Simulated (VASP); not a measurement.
Set up this calculation in VASP 6.6.1, as the native input.

| Quantity | Value |
| --- | --- |
| Task | single point |
| Functional | r2SCAN |
| Potentials or basis | VASP PAW PBE potentials, release 64 (C_h) |
| Cutoff | 1430 eV |
| k mesh | 20 × 20 × 20 |
| Occupations | fermi-dirac, width 0.08 eV |
| Spin | no spin polarisation |
| Dipole correction | no |
| Further INCAR settings | ALGO = Normal; EDIFF = 1e-06; NBANDS = 11 |

The system is C.

```
CELL_PARAMETERS angstrom
0.00000 1.78011 1.78011
1.78011 0.00000 1.78011
1.78011 1.78011 0.00000
ATOMIC_POSITIONS crystal
C 0.87500 0.87500 0.87500
C 0.12500 0.12500 0.12500
```

One way to write it, as run:

POSCAR

```
C
1.0
    0.0000000000      1.7801060539      1.7801060539
    1.7801060539      0.0000000000      1.7801060539
    1.7801060539      1.7801060539      0.0000000000
C
2
Direct
   -0.1250000000     -0.1250000000     -0.1250000000
    0.1250000000      0.1250000000      0.1250000000
```

INCAR.step1

```
SYSTEM = C
  PREC = Accurate
  ENCUT = 1430
  ISMEAR = -1
  SIGMA = 0.08
  LREAL = .False.
  LASPH = .True.
  NELM = 120
  NBANDS = 11
  GGA = PE
  ALGO = Normal
  EDIFF = 1E-5
  LWAVE = .True.
  LCHARG = .False.
  GGA_COMPAT = .False.
```

INCAR.step2

```
SYSTEM = C
  PREC = Accurate
  ENCUT = 1430
  EDIFF = 1E-6
  ISMEAR = -1
  SIGMA = 0.08
  LREAL = .False.
  LASPH = .True.
  NELM = 120
  ALGO = Normal
  ISIF = 2
  LWAVE = .False.
  LCHARG = .False.
  METAGGA = R2SCAN
  LMIXTAU = .True.
  NBANDS = 11
  ISTART = 1
  GGA_COMPAT = .False.
```

KPOINTS

```
Automatic mesh
0
Gamma
  20 20 20
  0 0 0
```

Potentials or basis: VASP PAW PBE potentials, release 64 (C_h).

Launch:

```bash
$ cat potpaw_PBE.64/C_h/POTCAR > POTCAR
$ cp INCAR.step1 INCAR
$ mpirun -np 1 vasp_std > vasp.out
$ cp INCAR.step2 INCAR
$ mpirun -np 1 vasp_std > vasp.out
```

Results of the run:

```
Pressure               : -0.6 GPa
Band gap on the k mesh : 4.37 eV (least direct gap 5.89 eV)
```

Caveat: the PAW data sets were made with another functional, which shifts forces and pressure a little.

Run time: 6.9 min on 1 thread of AMD EPYC 7R43 64-Core Processor (Zen 3) (shared host), peak memory 0.22 GiB.
